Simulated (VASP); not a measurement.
Set up this calculation in VASP 6.6.1, as the native input.

```yaml
Task: single point
Functional: r2SCAN
Potentials_or_basis: VASP PAW PBE potentials, release 64 (In_d, As)
Cutoff: 550 eV
k_mesh: 11 × 11 × 11
Occupations: fermi-dirac, width 0.08 eV
Spin: no spin polarisation
Dipole_correction: no
Further_INCAR_settings: ALGO = Normal; EDIFF = 1e-06; NBANDS = 16
```

InAs (zincblende type):

```
In As
1.0
     0.00000    3.09340    3.09340
     3.09340    0.00000    3.09340
     3.09340    3.09340    0.00000
In As
1 1
Direct
  0.00000 0.00000 0.00000
  0.25000 0.25000 0.25000
```

The input as run:

POSCAR

```
InAs
1.0
    0.0000000000      3.0933989628      3.0933989628
    3.0933989628      0.0000000000      3.0933989628
    3.0933989628      3.0933989628      0.0000000000
In As
1 1
Direct
    0.0000000000      0.0000000000      0.0000000000
    0.2500000000      0.2500000000      0.2500000000
```

INCAR.step1

```
SYSTEM = InAs
  PREC = Accurate
  ENCUT = 550
  ISMEAR = -1
  SIGMA = 0.08
  LREAL = .False.
  LASPH = .True.
  NELM = 120
  NBANDS = 16
  GGA = PE
  ALGO = Normal
  EDIFF = 1E-5
  LWAVE = .True.
  LCHARG = .False.
  GGA_COMPAT = .False.
```

INCAR.step2

```
SYSTEM = InAs
  PREC = Accurate
  ENCUT = 550
  EDIFF = 1E-6
  ISMEAR = -1
  SIGMA = 0.08
  LREAL = .False.
  LASPH = .True.
  NELM = 120
  ALGO = Normal
  ISIF = 2
  LWAVE = .False.
  LCHARG = .True.
  METAGGA = R2SCAN
  LMIXTAU = .True.
  LELF = .True.
  LVHAR = .True.
  NBANDS = 16
  ISTART = 1
  GGA_COMPAT = .False.
```

KPOINTS

```
Automatic mesh
0
Gamma
  11 11 11
  0 0 0
```

Potentials or basis: VASP PAW PBE potentials, release 64 (In_d, As).

Launch:

```console
$ cat potpaw_PBE.64/In_d/POTCAR potpaw_PBE.64/As/POTCAR > POTCAR
$ cp INCAR.step1 INCAR
$ mpirun -np 1 vasp_std > vasp.out
$ cp INCAR.step2 INCAR
$ mpirun -np 1 vasp_std > vasp.out
```

Results of the run:

```json
{"Pressure": "-2.0 GPa", "Band gap on the k mesh": "zero (filled and empty bands touch)"}
```

Caveat: semilocal functionals underestimate gaps, and a narrow one can read as zero; the PAW data sets were made with another functional, which shifts forces and pressure a little; spin-orbit coupling is left out, which moves the levels of the heavy elements.

Wall time 3.8 min on 1 thread of Intel Xeon 8481C (shared host), peak memory 0.25 GiB.
